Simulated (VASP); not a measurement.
# Fe (P6_3/mmc) in VASP: a series of runs, part 2 of 2

VASP 6.6.1. The steps go on from the part before.

### 3 Single point, PBE (11.03 Å³/atom)

This run uses another cell than the first one, of 11.03 Å³/atom.

The input, INCAR:

```
ALGO = Normal ; EDIFF = 1E-6
ENCUT = 520 ; GGA = PE
ISIF = 2 ; ISMEAR = -1
LASPH = True ; LCHARG = False
LREAL = False ; LWAVE = False
NBANDS = 15 ; NELM = 80
PREC = Accurate ; SIGMA = 0.1
```

The input, KPOINTS:

```
k-points
0
Gamma
  24 24 13
```

The input, POSCAR:

```
Fe
1.0
    2.5255152776      0.0000000000      0.0000000000
   -1.2627576388      2.1871603880      0.0000000000
    0.0000000000      0.0000000000      3.9937266153
Fe
2
Direct
    0.3333333333      0.6666666667      0.2500000000
    0.6666666667      0.3333333333      0.7500000000
```

Potentials or basis: VASP PAW PBE potentials, release 64 (Fe).

On the command line:

```bash
> cat potpaw_PBE.64/Fe/POTCAR > POTCAR
> mpirun -np 1 vasp_std > vasp.out
```

OUTCAR:

```text
EDIFF = 1E-6
   ENCUT = 520
   GGA = PE
   ISIF = 2
   ISMEAR = -1
   LASPH = True
   LREAL = False
   NELM = 80
   PREC = Accurate

 ion  position               nearest neighbor table
   1  0.333  0.667  0.250-   2 2.47   2 2.47   2 2.47   2 2.47   2 2.47   2 2.47
   2  0.667  0.333  0.750-   1 2.47   1 2.47   1 2.47   1 2.47   1 2.47   1 2.47

  LATTYP: Found a hexagonal cell.
 ALAT       =     2.5255152776
 C/A-ratio  =     1.5813512002

  Lattice vectors:

 A1 = (   2.5255152776,   0.0000000000,   0.0000000000)
 A2 = (  -1.2627576388,   2.1871603880,   0.0000000000)
 A3 = (   0.0000000000,   0.0000000000,   3.9937266153)

Analysis of symmetry for initial positions (statically):
=====================================================================
 Subroutine PRICEL returns:
 Original cell was already a primitive cell.

 Routine SETGRP: Setting up the symmetry group for a
 hexagonal supercell.

 Subroutine GETGRP returns: Found 24 space group operations
 (whereof 12 operations were pure point group operations)
 out of a pool of 24 trial point group operations.

The static configuration has the point symmetry D_3d.
 The point group associated with its full space group is D_6h.

Analysis of symmetry for dynamics (positions and initial velocities):
=====================================================================
 Subroutine PRICEL returns:
 Original cell was already a primitive cell.

 Routine SETGRP: Setting up the symmetry group for a
 hexagonal supercell.

 Subroutine GETGRP returns: Found 24 space group operations
 (whereof 12 operations were pure point group operations)
 out of a pool of 24 trial point group operations.

The dynamic configuration has the point symmetry D_3d.
 The point group associated with its full space group is D_6h.

 Subroutine INISYM returns: Found 24 space group operations
 (whereof 12 operations are pure point group operations),
 and found     1 'primitive' translations

[... 123 lines left out ...]
   LEPSILON=     F    determine dielectric tensor
   LRPA    =     F    only Hartree local field effects (RPA)
 non-spin polarized calculation
  energy-cutoff  :      520.00
  volume of cell :       22.06
 maximum number of plane-waves:       609
 NGX is ok and might be reduce to    20
   NGX =  9   NGY =  9   NGZ = 15

 number of electron      16.0000009 magnetization

 Free energy of the ion-electron system (eV)
  ---------------------------------------------------
  ext. energy  EPLUGINS =         0.00000000
  ---------------------------------------------------
  free energy    TOTEN  =       -16.24355926 eV

  energy without entropy =      -16.14438319  energy(sigma->0) =      -16.19397123

 E-fermi :   6.0368     XC(G=0): -13.3341

 val. band max:        6.0353586006   @ k =   0.2083   0.0000   0.3846
 cond. band min:       6.0385353250   @ k =   0.0833   0.0000   0.3846
 fundamental gap:      0.0031767244
 Fermi energy:         6.0368157636

 k-point     1 :       0.0000    0.0000    0.0000
  band No.  band energies     occupation
      1      -2.4162      2.00000
      2       1.5697      2.00000
      3       4.5797      2.00000
      4       4.5797      2.00000
      5       4.6869      2.00000
      6       4.9892      1.99994
      7       4.9892      1.99994
      8       5.2906      1.99885
      9       5.2906      1.99885
     10       6.5673      0.00989
     11       6.6738      0.00342
     12       6.6738      0.00342
     13      14.0423      0.00000
     14      27.3016      0.00000
[... 401 lines left out ...]
      2       2.0674      2.00000
      3       2.3563      2.00000
      4       4.1039      2.00000
      5       4.3017      2.00000
      6       4.6742      2.00000
      7       5.0878      1.99985
      8       6.7634      0.00140
      9       6.9222      0.00029
     10       6.9811      0.00016
     11       8.4157      0.00000
     12      10.6254      0.00000
     13      16.5555      0.00000
     14      17.2480      0.00000
     15      19.7535      0.00000

 [... further k-points ...]

------------------------ aborting loop because EDIFF is reached ----------------------------------------

  FORCE on cell =-STRESS in cart. coord.  units (eV):
  Direction    XX          YY          ZZ          XY          YZ          ZX
  --------------------------------------------------------------------------------------
  -------------------------------------------------------------------------------------
  Total       -2.5588461     -2.5588461     -2.6604805      0.0000000      0.0000000      0.0000000
  in kB     -185.8428208   -185.8428208   -193.2242828      0.0000000      0.0000000      0.0000000
  external PRESSURE =    -188.3033081 kB  Pullay stress =       0.0000000 kB

 VOLUME and BASIS-vectors are now :
 -----------------------------------------------------------------------------
  energy-cutoff  :      520.00
  volume of cell :       22.06
      direct lattice vectors                 reciprocal lattice vectors
     2.525515278  0.000000000  0.000000000     0.395958801  0.228606920  0.000000000
    -1.262757639  2.187160388  0.000000000     0.000000000  0.457213840  0.000000000
     0.000000000  0.000000000  3.993726615     0.000000000  0.000000000  0.250392702

 POSITION                                       TOTAL-FORCE (eV/Angst)
 -----------------------------------------------------------------------------------
     -0.00000      1.45811      0.99843        -0.000000     -0.000000      0.000000
      1.26276      0.72905      2.99529         0.000000      0.000000      0.000000
 -----------------------------------------------------------------------------------
    total drift:                               -0.000000      0.000000     -0.000000

  FREE ENERGIE OF THE ION-ELECTRON SYSTEM (eV)
  ---------------------------------------------------
  free  energy   TOTEN  =       -16.2435592585 eV

  energy  without entropy=      -16.1443831938  energy(sigma->0) =      -16.19397123
```

Run time: 52 s. Hardware: 1 thread of Intel Xeon 6975P-C (Granite Rapids), shared host; peak memory 0.23 GiB.

Results:

```yaml
Free_energy: -16.2436 eV
Pressure: -18.8 GPa
Band_gap_on_the_k_mesh: zero (bands 8 and 9 overlap by 1.67 eV)
```

Caveat: the cell stands under tension; the run has no spin polarisation. Spin polarisation is off, so any magnetic state and its effect on volume and gap are missing.

### 4 Single point, PBE (11.44 Å³/atom)

This run uses another cell than the first one, of 11.44 Å³/atom.

The input, INCAR:

```
PREC = Accurate ; ENCUT = 520
EDIFF = 1E-6 ; ISMEAR = -1
SIGMA = 0.1 ; LREAL = False
LASPH = True ; NELM = 100
ALGO = Normal ; ISIF = 2
LWAVE = False ; LCHARG = True
GGA = PE ; LELF = True
LVHAR = True ; NBANDS = 15
```

The input, KPOINTS:

```
regular mesh
0
Gamma
  24 24 13
```

The input, POSCAR:

```
Fe
1.0
    2.5563172800      0.0000000000      0.0000000000
   -1.2781586400      2.2138357046      0.0000000000
    0.0000000000      0.0000000000      4.0424353989
Fe
2
Direct
    0.3333333333      0.6666666667      0.2500000000
    0.6666666667      0.3333333333      0.7500000000
```

Potentials or basis: VASP PAW PBE potentials, release 64 (Fe).

On the command line:

```bash
> cat potpaw_PBE.64/Fe/POTCAR > POTCAR
> mpirun -np 1 vasp_std > vasp.out
```

OUTCAR:

```text
PREC = Accurate
   ENCUT = 520
   EDIFF = 1E-6
   ISMEAR = -1
   LREAL = False
   LASPH = True
   NELM = 100
   ISIF = 2
   GGA = PE

 ion  position               nearest neighbor table
   1  0.333  0.667  0.250-   2 2.50   2 2.50   2 2.50   2 2.50   2 2.50   2 2.50
   2  0.667  0.333  0.750-   1 2.50   1 2.50   1 2.50   1 2.50   1 2.50   1 2.50

  LATTYP: Found a hexagonal cell.
 ALAT       =     2.5563172800
 C/A-ratio  =     1.5813512002

  Lattice vectors:

[... 619 lines left out ...]
 [... further k-points ...]

------------------------ aborting loop because EDIFF is reached ----------------------------------------

  FORCE on cell =-STRESS in cart. coord.  units (eV):
  Direction    XX          YY          ZZ          XY          YZ          ZX
  --------------------------------------------------------------------------------------
  -------------------------------------------------------------------------------------
  Total       -3.5519265     -3.5519265     -3.6938994     -0.0000000      0.0000000      0.0000000
  in kB     -248.7547156   -248.7547155   -258.6976080     -0.0000000      0.0000000      0.0000000
  external PRESSURE =    -252.0690130 kB  Pullay stress =       0.0000000 kB

 VOLUME and BASIS-vectors are now :
 -----------------------------------------------------------------------------
  energy-cutoff  :      520.00
  volume of cell :       22.88
      direct lattice vectors                 reciprocal lattice vectors
     2.556317280  0.000000000  0.000000000     0.391187748  0.225852352  0.000000000
    -1.278158640  2.213835705  0.000000000     0.000000000  0.451704703  0.000000000
     0.000000000  0.000000000  4.042435399     0.000000000  0.000000000  0.247375629

 POSITION                                       TOTAL-FORCE (eV/Angst)
 -----------------------------------------------------------------------------------
     -0.00000      1.47589      1.01061         0.000000     -0.000000      0.000000
      1.27816      0.73795      3.03183        -0.000000      0.000000      0.000000
 -----------------------------------------------------------------------------------
    total drift:                                0.000000     -0.000000     -0.000000

  FREE ENERGIE OF THE ION-ELECTRON SYSTEM (eV)
  ---------------------------------------------------
  free  energy   TOTEN  =       -16.1305566553 eV

  energy  without entropy=      -16.0250234914  energy(sigma->0) =      -16.07779007
```

stdout:

```text
POSCAR found type information on POSCAR Fe
 POSCAR found :  1 types and       2 ions
 scaLAPACK will be used
 LDA part: xc-table for (Slater+PW92), standard interpolation
 POSCAR, INCAR and KPOINTS ok, starting setup
 FFT: planning ... GRIDC
 FFT: planning ... GRID_SOFT
 FFT: planning ... GRID
 WAVECAR not read
 entering main loop
```

Wall time 53 s (1 thread of Intel Xeon 6975P-C (Granite Rapids), shared host); peak memory 0.23 GiB.

Results:

- Free energy: -16.1306 eV
- Pressure: -25.2 GPa
- Band gap on the k mesh: zero (bands 8 and 9 overlap by 1.58 eV)

Caveat: the cell stands under tension; the run has no spin polarisation.

### 5 Overview

```csv
cell,gap on the mesh (eV),pressure (GPa)
"a = 2.494, b = 2.494, c = 3.944 Å, angles 90.0, 90.0, 120.0°, 2 atoms",none,-10.8
"a = 2.526, b = 2.526, c = 3.994 Å, angles 90.0, 90.0, 120.0°, 2 atoms",none,-18.8
"a = 2.556, b = 2.556, c = 4.042 Å, angles 90.0, 90.0, 120.0°, 2 atoms",none,-25.2
```

Alike in all rows: task single point; level PBE; potentials or basis VASP PAW PBE potentials, release 64 (Fe); no spin polarisation; k mesh 24 × 24 × 13; cutoff (eV) 520; smearing fermi-dirac 0.1 eV.

Caveats: the cell stands under tension; the run has no spin polarisation.

Absolute energies hang on the potentials; compare differences alone.
